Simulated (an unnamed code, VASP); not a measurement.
## Two plane-wave programs on Al2CdSi2

INCAR

```
ALGO = Normal ; EDIFF = 1E-7
EDIFFG = -0.04 ; ENCUT = 600
GGA = PE ; IBRION = 2
ISIF = 3 ; ISMEAR = 0
LASPH = T ; LCHARG = F
LREAL = F ; LWAVE = F
NELM = 100 ; NSW = 90
PREC = Accurate ; SIGMA = 0.1
```

File KPOINTS:

```
k-points
0
Gamma
  6 6 2
```

Contents of POSCAR:

```
Al2CdSi2
1.0
    3.4698884700      0.0000000000      0.0000000000
   -1.7349442300      3.0050115600      0.0000000000
    0.0000000000      0.0000000000      8.3219147200
Al Cd Si
2 1 2
Direct
    0.0000000000      0.0000000000      0.6509187000
    0.0000000000      0.0000000000      0.3490813000
    0.0000000000      0.0000000000      0.0000000000
    0.3333333300      0.6666666700      0.0000000000
    0.6666666700      0.3333333300      0.0000000000
```

Input for the unnamed code:

```yaml
crystal:
  lattice:
    - [3.46988847, 0.0, 0.0]
    - [-1.73494423, 3.00501156, 0.0]
    - [0.0, 0.0, 8.32191472]
  atoms:
    - { symbol: Al, position: [0.0, 0.0, 0.6509187] }
    - { symbol: Al, position: [0.0, 0.0, 0.3490813] }
    - { symbol: Cd, position: [0.0, 0.0, 0.0] }
    - { symbol: Si, position: [0.33333333, 0.66666667, 0.0] }
    - { symbol: Si, position: [0.66666667, 0.33333333, 0.0] }
basis:
  ecutwfc: 420
kpoints:
  mp_grid: { grid: [6, 6, 2] }
hamiltonian:
  xc: pbe
scf:
  occupations: { method: gaussian, width: 0.1 }
  lower_state_search: "off"
output:
  forces: true
  stress: true
  eigenvalues: true
relax:
  adjacent_minimum: "off"
  f_tol: 0.04
  max_steps: 70
  cell: { stress_tol: 0.4 }
```

Alike in both runs: task relaxation of cell and atoms; functional PBE; k mesh 6 × 6 × 2; occupations gaussian, width 0.1 eV; no spin polarisation.

```csv
,VASP,unnamed code
version,VASP 6.6.1,unnamed code
potentials or method,"VASP PAW PBE potentials, release 64 (Al, Cd, Si), cutoff 600 eV","scalar-relativistic, plane waves, PAW"
valence electrons in the cell,26,34
```

|  | VASP | unnamed code | unnamed code less VASP |
| --- | --- | --- | --- |
| gap on the k mesh at the Fermi level, each at its own relaxed structure (eV) | none | none | - |
| relaxed volume (Å³/atom) | 31.60 | 31.52 | -0.079 |
| relaxed length of the cell vector where the two differ most in proportion (Å) | 8.171 | 8.160 | -0.0112 |

A gap of «none» marks a metal or a gap that the smearing closes. VASP's potentials hold 26 valence electrons a cell and the unnamed code's 34, so a difference there can come from the potentials and not from the codes.

The k mesh is coarse, so the values compare programs but aren't converged. Noted on VASP's run: the volume moved by over 15 %.

Cost of the runs:

|  | unnamed code | VASP |
| --- | --- | --- |
| wall time | 72 s | not given |
| run on | 1 thread | 1 core |
| processor | Arm Neoverse N1 | Intel Xeon 8259CL |
| launch command | `dft run input.yaml --threads 1 --pin off --max-ram 2048MiB --backend cpu --events-out ev --progress --plain --runs-dir out` | `mpirun -np 1 vasp_std > vasp.out` |

Each time is that of a single run on a shared host, so it is rough. The unnamed code's time covers its whole relaxation, of 15 steps. The unnamed code was a development build. These times show the scale of the cost.
